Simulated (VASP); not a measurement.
# Be2C (P1) in VASP: notebook, part 2 of 2

VASP 6.6.1. The steps go on from the part before.

### Step 4. Single point, PBE+D3(BJ)

INCAR

```
SYSTEM = Be2C
ALGO = Normal
EDIFF = 1E-6
ENCUT = 520
GGA = PE
GGA_COMPAT = .False.
ISIF = 2
ISMEAR = 0
IVDW = 12
LASPH = .True.
LCHARG = .False.
LREAL = .False.
LWAVE = .False.
NBANDS = 11
NELM = 120
PREC = Accurate
SIGMA = 0.1
```

KPOINTS

```
Automatic mesh
0
Gamma
  3 4 1
  0.25 0.25 0.25
```

POSCAR

```
Be2C
1.0
    0.0000000000      2.1622559729      2.1622559729
    2.1622559729      0.0000000000      2.1622559729
    2.1622559729      2.1622559729      0.0000000000
Be C
2 1
Direct
    0.7530509895      0.7388283441      0.7474961430
    0.2397803528      0.2569143094      0.2630713048
    0.0053786416      0.0031948114     -0.0079292185
```

Potentials or basis: VASP PAW PBE potentials, release 64 (Be, C).

The run is started by

```sh
$ cat potpaw_PBE.64/Be/POTCAR potpaw_PBE.64/C/POTCAR > POTCAR
$ mpirun -np 1 vasp_std > vasp.out
```

OUTCAR:

```text
SYSTEM = Be2C
   EDIFF = 1E-6
   ENCUT = 520
   GGA = PE
   ISIF = 2
   ISMEAR = 0
   IVDW = 12
   LASPH = .True.
   LREAL = .False.
   NELM = 120
   PREC = Accurate
 IVDW          = 12

 ion  position               nearest neighbor table
   1  0.753  0.739  0.747-   3 1.84   3 1.87   3 1.89   3 1.90   2 2.09   2 2.15   2 2.16   2 2.17
                             2 2.17   2 2.24
   2  0.240  0.257  0.263-   3 1.82   3 1.86   3 1.90   3 1.91   1 2.09   1 2.15   1 2.16   1 2.17
                             1 2.17   1 2.24
   3  0.005  0.003  0.992-   2 1.82   1 1.84   2 1.86   1 1.87   1 1.89   2 1.90   1 1.90   2 1.91

  LATTYP: Found a face centered cubic cell.
 ALAT       =     4.3245119458

  Lattice vectors:

 A1 = (   0.0000000000,   2.1622559729,   2.1622559729)
 A2 = (   2.1622559729,   0.0000000000,   2.1622559729)
 A3 = (   2.1622559729,   2.1622559729,   0.0000000000)

Analysis of symmetry for initial positions (statically):
=====================================================================
 Subroutine PRICEL returns:
 Original cell was already a primitive cell.

 Routine SETGRP: Setting up the symmetry group for a
 face centered cubic supercell.

 Subroutine GETGRP returns: Found  1 space group operations
 (whereof  1 operations were pure point group operations)
 out of a pool of 48 trial point group operations.

The static configuration has the point symmetry C_1 .

Analysis of symmetry for dynamics (positions and initial velocities):
=====================================================================
 Subroutine PRICEL returns:
 Original cell was already a primitive cell.

 Routine SETGRP: Setting up the symmetry group for a
 face centered cubic supercell.

 Subroutine GETGRP returns: Found  1 space group operations
 (whereof  1 operations were pure point group operations)
 out of a pool of 48 trial point group operations.

The dynamic configuration has the point symmetry C_1 .

 Subroutine INISYM returns: Found  1 space group operations
 (whereof  1 operations are pure point group operations),
 and found     1 'primitive' translations

----------------------------------------------------------------------------------------

                                     Primitive cell

  volume of cell :      20.2186

  direct lattice vectors                    reciprocal lattice vectors
     0.000000000  2.162255973  2.162255973    -0.231239967  0.231239967  0.231239967
     2.162255973  0.000000000  2.162255973     0.231239967 -0.231239967  0.231239967
     2.162255973  2.162255973  0.000000000     0.231239967  0.231239967 -0.231239967

  length of vectors
     3.057891722  3.057891722  3.057891722     0.400519372  0.400519372  0.400519372

  position of ions in fractional coordinates (direct lattice)
     0.753050989  0.738828344  0.747496143
     0.239780353  0.256914309  0.263071305
     0.005378642  0.003194811  0.992070781

  ion indices of the primitive-cell ions
   primitive index   ion index
                 1           1
                 2           2
                 3           3

----------------------------------------------------------------------------------------

 KPOINTS: Automatic mesh

Automatic generation of k-mesh.
 Grid dimensions read from file:
[... 56 lines left out ...]
   k-points           NKPTS =     12   k-points in BZ     NKDIM =     12   number of bands    NBANDS=     11
   number of dos      NEDOS =    301   number of ions     NIONS =      3
   total plane-waves  NPLWV =  13824
   dimension x,y,z NGX =    24 NGY =   24 NGZ =   24
   dimension x,y,z NGXF=    48 NGYF=   48 NGZF=   48
   ions per type =               2   1
   NGX,Y,Z   is equivalent  to a cutoff of  13.05, 13.05, 13.05 a.u.
   NGXF,Y,Z  is equivalent  to a cutoff of  26.10, 26.10, 26.10 a.u.
 SYSTEM =  Be2C
   PREC   = accura    normal or accurate (medium, high low for compatibility)
   ISTART =      0    job   : 0-new  1-cont  2-samecut
   ICHARG =      2    charge: 1-file 2-atom 10-const
   ISPIN  =      1    spin polarized calculation?
   LNONCOLLINEAR =      F non collinear calculations
   LSORBIT =      F    spin-orbit coupling
   LASPH  =      T    aspherical Exc in radial PAW
   ENCUT  =  520.0 eV  38.22 Ry    6.18 a.u.   5.69  5.69  5.69*2*pi/ulx,y,z
   NELM   =    120;   NELMIN=  2; NELMDL= -5     # of ELM steps
   EDIFF  = 0.1E-05   stopping-criterion for ELM
   LREAL  =      F    real-space projection
   EDIFFG = 0.1E-04   stopping-criterion for IOM
   NSW    =      0    number of steps for IOM
   IBRION =     -1    ionic relax: 0-MD 1-quasi-New 2-CG
   NFREE  =      0    steps in history (QN), initial steepest desc. (CG)
   ISIF   =      2    stress and relaxation
   ISYM   =      2    0-nonsym 1-usesym 2-fastsym
   POTIM  = 0.5000    time-step for ionic-motion
   TEBEG  =    0.0;   TEEND  =   0.0 temperature during run
   PSTRESS=    0.0 pullay stress
   NELECT =       8.0000    total number of electrons
   NUPDOWN=      -1.0000    fix difference up-down
   EMIN   =  10.00;   EMAX   =-10.00  energy-range for DOS
   EFERMI =   0.00;   METHOD = LEGACY
   ISMEAR =     0;   SIGMA  =   0.10  broadening in eV -4-tet -1-fermi 0-gaus
   EFERMI_NEDOS =   21; number of points for ismear=-14 and -15
   IALGO  =     38    algorithm
   IMIX   =      4    mixing-type and parameters
     AMIX     =   0.40;   BMIX     =  1.00
     AMIX_MAG =   1.60;   BMIX_MAG =  1.00
  volume/ion in A,a.u.               =       6.74        45.48
  Fermi-wavevector in a.u.,A,eV,Ry     =   1.201861  2.271189 19.653219  1.444471
  Thomas-Fermi vector in A             =   2.337659
   LORBIT       =      0    0 simple, 1 ext, 2 COOP (PROOUT), +10 PAW based schemes
   GGA     = PE    functional components
   LHFCALC =     F    Hartree Fock is set to
   AEXX    =    0.0000 exact exchange contribution
   IVDW    =    12    specifies the selected vdW correction
   LEPSILON=     F    determine dielectric tensor
   LRPA    =     F    only Hartree local field effects (RPA)
 non-spin polarized calculation
 Gauss-broadening in eV      SIGMA  =   0.10
  energy-cutoff  :      520.00
  volume of cell :       20.22
 maximum number of plane-waves:       549
 NGX is ok and might be reduce to    24
   NGX = 11   NGY = 11   NGZ = 11

 number of electron       8.0000000 magnetization

 Free energy of the ion-electron system (eV)
  ---------------------------------------------------
  ext. energy  EPLUGINS =         0.00000000
  ---------------------------------------------------
  free energy    TOTEN  =       -17.83715466 eV

  energy without entropy =      -17.83715466  energy(sigma->0) =      -17.83715466

 E-fermi :   7.5851     XC(G=0): -11.4632

 val. band max:        7.0601520592   @ k =   0.0833   0.0625   0.2500
 cond. band min:      11.4809467459   @ k =  -0.2500   0.3125   0.2500
 fundamental gap:      4.4207946867
 Fermi energy:         7.5850574002

 k-point     1 :       0.0833    0.0625    0.2500
  band No.  band energies     occupation
      1      -6.6312      2.00000
      2       3.9546      2.00000
      3       5.9743      2.00000
      4       7.0602      2.00000
      5      12.9600      0.00000
      6      13.6251      0.00000
      7      13.9864      0.00000
      8      15.5380      0.00000
      9      17.7869      0.00000
     10      20.3353      0.00000
     11      22.8165      0.00000
[... 141 lines left out ...]
 k-point    12 :      -0.2500   -0.1875    0.2500
  band No.  band energies     occupation
      1      -4.5266      2.00000
      2       0.5176      2.00000
      3       3.8876      2.00000
      4       4.1738      2.00000
      5      11.9215      0.00000
      6      15.7506      0.00000
      7      15.9571      0.00000
      8      17.5245      0.00000
      9      20.7931      0.00000
     10      22.6975      0.00000
     11      25.1250      0.00000

------------------------ aborting loop because EDIFF is reached ----------------------------------------

 Edisp (eV)   -0.93954

 E8    (eV) :    -0.3136

  FORCE on cell =-STRESS in cart. coord.  units (eV):
  Direction    XX          YY          ZZ          XY          YZ          ZX
  --------------------------------------------------------------------------------------
  -------------------------------------------------------------------------------------
  Total      -1.11987    -0.89226    -0.95379    -0.18869     0.24469     0.41151
  in kB     -88.74174   -70.70517   -75.58089   -14.95193    19.39018    32.60946
  external pressure =      -78.34 kB  Pullay stress =        0.00 kB

 VOLUME and BASIS-vectors are now :
 -----------------------------------------------------------------------------
  energy-cutoff  :      520.00
  volume of cell :       20.22
      direct lattice vectors                 reciprocal lattice vectors
     0.000000000  2.162255973  2.162255973    -0.231239967  0.231239967  0.231239967
     2.162255973  0.000000000  2.162255973     0.231239967 -0.231239967  0.231239967
     2.162255973  2.162255973  0.000000000     0.231239967  0.231239967 -0.231239967

 POSITION                                       TOTAL-FORCE (eV/Angst)
 -----------------------------------------------------------------------------------
      3.21381      3.24457      3.22582         0.449677     -0.082672      0.255360
      1.12434      1.08729      1.07398        -0.617607     -0.074238      0.183644
      2.15202      2.15674      0.01854         0.167931      0.156910     -0.439004
 -----------------------------------------------------------------------------------
    total drift:                               -0.000060     -0.000066      0.000097

  FREE ENERGIE OF THE ION-ELECTRON SYSTEM (eV)
  ---------------------------------------------------
  free  energy   TOTEN  =       -18.7766908127 eV

  energy  without entropy=      -18.7766908127  energy(sigma->0) =      -18.77669081
```

OSZICAR:

```text
N       E                     dE             d eps       ncg     rms          rms(c)
DAV:   1     0.299097742042E+01    0.29910E+01   -0.41705E+03   264   0.674E+02
DAV:   2    -0.182499861902E+02   -0.21241E+02   -0.20752E+02   351   0.121E+02
DAV:   3    -0.188575533621E+02   -0.60757E+00   -0.60649E+00   351   0.159E+01
DAV:   4    -0.188595131759E+02   -0.19598E-02   -0.19596E-02   311   0.107E+00
DAV:   5    -0.188595210069E+02   -0.78310E-05   -0.78309E-05   332   0.615E-02    0.516E+00
DAV:   6    -0.178967003263E+02    0.96282E+00   -0.28082E+00   276   0.796E+00    0.208E+00
DAV:   7    -0.178467956627E+02    0.49905E-01   -0.18182E-01   326   0.293E+00    0.125E+00
DAV:   8    -0.178374064771E+02    0.93892E-02   -0.12452E-02   297   0.117E+00    0.210E-01
DAV:   9    -0.178371429463E+02    0.26353E-03   -0.57544E-04   320   0.149E-01    0.994E-02
DAV:  10    -0.178371539528E+02   -0.11007E-04   -0.12410E-04   337   0.740E-02    0.112E-02
DAV:  11    -0.178371545125E+02   -0.55968E-06   -0.13306E-05   291   0.203E-02    0.546E-03
DAV:  12    -0.178371546557E+02   -0.14326E-06   -0.95896E-07   174   0.692E-03
   1 F= -.18776691E+02 E0= -.18776691E+02  d E =-.508532E-14
```

Wall time 5.4 s (1 thread of Intel Xeon Platinum 8375C at 2.90GHz (Ice Lake), shared host); peak memory 0.14 GiB.

Results:

```yaml
Free_energy: -18.7767 eV
Pressure: -7.8 GPa
Largest_force: 0.649 eV/Å
Band_gap_on_the_k_mesh: 4.42 eV, indirect (least direct gap 5.90 eV)
Dispersion_energy_per_atom: -0.313 eV
```

Forces on the atoms (eV/Å):
```
Be   0.450 -0.083  0.255
Be  -0.618 -0.074  0.184
C    0.168  0.157 -0.439
```

Stress tensor (GPa, compression positive):
```
-8.87 -1.50  3.26
-1.50 -7.07  1.94
 3.26  1.94 -7.56
```

Levels at points of the mesh, in eV from the valence-band top:
| k point | band 2 | band 3 | band 4 | band 5 | band 6 | band 7 |
| --- | --- | --- | --- | --- | --- | --- |
| (0.08, 0.06, 0.25) | -3.11 | -1.09 | 0.00 | 5.90 | 6.56 | 6.93 |

Caveat: the k points lie up to 2.52 Å⁻¹ apart.
